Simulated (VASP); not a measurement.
Here is a VASP 6.6.1 calculation.

Contents of INCAR:

```
PREC = Accurate ; ENCUT = 600
EDIFF = 1E-7 ; ISMEAR = 0
SIGMA = 0.15 ; LREAL = False
LASPH = True ; NELM = 120
ALGO = Normal ; ISIF = 3
LWAVE = False ; LCHARG = False
GGA = PE ; IBRION = 2
NSW = 36 ; EDIFFG = -0.08
GGA_COMPAT = False ; NELMIN = 4
```

File KPOINTS:

```
Automatic mesh
0
Gamma
  4 4 2
```

POSCAR

```
Mg2BeS3
1.0
    3.9962647300      0.0000000000      0.0000000000
   -1.9981323600      3.4608667700      0.0000000000
    0.0000000000      0.0000000000      7.8887233200
Mg Be S
2 1 3
Direct
    0.3333333300      0.6666666700      0.7520078400
    0.3333333300      0.6666666700      0.2479921600
    0.6666666700      0.3333333300      0.5000000000
    0.6666666700      0.3333333300      0.0000000000
    0.0000000000      0.0000000000      0.5000000000
    0.0000000000      0.0000000000      0.0000000000
```

Potentials or basis: VASP PAW PBE potentials, release 64 (Mg, Be, S).

Launch:

```sh
$ cat potpaw_PBE.64/Mg/POTCAR potpaw_PBE.64/Be/POTCAR potpaw_PBE.64/S/POTCAR > POTCAR
$ mpirun -np 1 vasp_std > vasp.out
```

(1) What does it give for the relaxed volume?

(2) Predict the relaxed cell.

Results:

(1) 17.06 Å³/atom.

(2) a = 4.190 Å, b = 4.190 Å, c = 6.732 Å, α = 90.00°, β = 90.00°, γ = 120.00°.

Caveat: the k points lie up to 0.47 Å⁻¹ apart in the final cell, too coarse for converged energies and pressures of a metal.

Run time: the PBE cell relaxation behind this (6 atoms in its input) took 4.7 min of wall time on one MPI rank of Intel Xeon 8481C. The host was shared with other jobs, which can slow a run.
